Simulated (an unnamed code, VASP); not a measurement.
# One calculation of Fe2O3, two programs

```
Fe O
1.0
     2.38650    1.37785    4.43454
    -2.38650    1.37785    4.43454
     0.00000   -2.75570    4.43454
Fe O
4 6
Direct
  0.34545 0.34545 0.34545
  0.15455 0.15455 0.15455
  0.65455 0.65455 0.65455
  0.84545 0.84545 0.84545
  0.56322 0.93678 0.25000
  0.25000 0.56322 0.93678
  0.93678 0.25000 0.56322
  0.43678 0.06322 0.75000
  0.75000 0.43678 0.06322
  0.06322 0.75000 0.43678
```

Alike in both runs: functional PBE; k mesh 6 × 6 × 6; occupations gaussian, width 0.05 eV; collinear spin.

The unnamed code relaxed the structure, and its values are those at the end. VASP's run is a single point on that final structure, the one shown.

|  | VASP | unnamed code |
| --- | --- | --- |
| version | VASP 6.6.1 | unnamed code |
| potentials or method | VASP PAW PBE potentials, release 64 (Fe, O) | scalar-relativistic, plane waves, PAW |
| plane-wave cutoff (eV) | 600 | 420 |
| valence electrons in the cell | 68 | 100 |

```csv
,VASP,unnamed code,unnamed code less VASP
gap on the k mesh at the Fermi level (eV),none,none,-
pressure (GPa),1.4,0.0,-1.37
rms of the force components (eV/Å),0.018,0.000,-0.0175
net moment per atom (μB),0.40,0.40,0.000
size of the moment on the site where the two differ most (μB),0.94,0.86,-0.080
```

Site moments also hang on the region over which each program counts them. A gap of «none» marks a metal or a gap that the smearing closes. The functional is the same, so the differences come from potentials, cutoffs and numerics. VASP's potentials hold 68 valence electrons a cell and the unnamed code's 100, so a difference there can come from the potentials and not from the codes.

Cost of the runs:

- unnamed code: 35 s of wall time on 4 threads of an AMD EPYC (Zen 3), started by `dft run input.yaml --threads 4 --pin off --max-ram 10240MiB --backend cpu --events-out ev --progress --plain --runs-dir out`.

Each time is that of a single run on a host shared with other jobs, which can slow it. The unnamed code's time covers its whole relaxation, of 2 steps. The unnamed code was a development build.
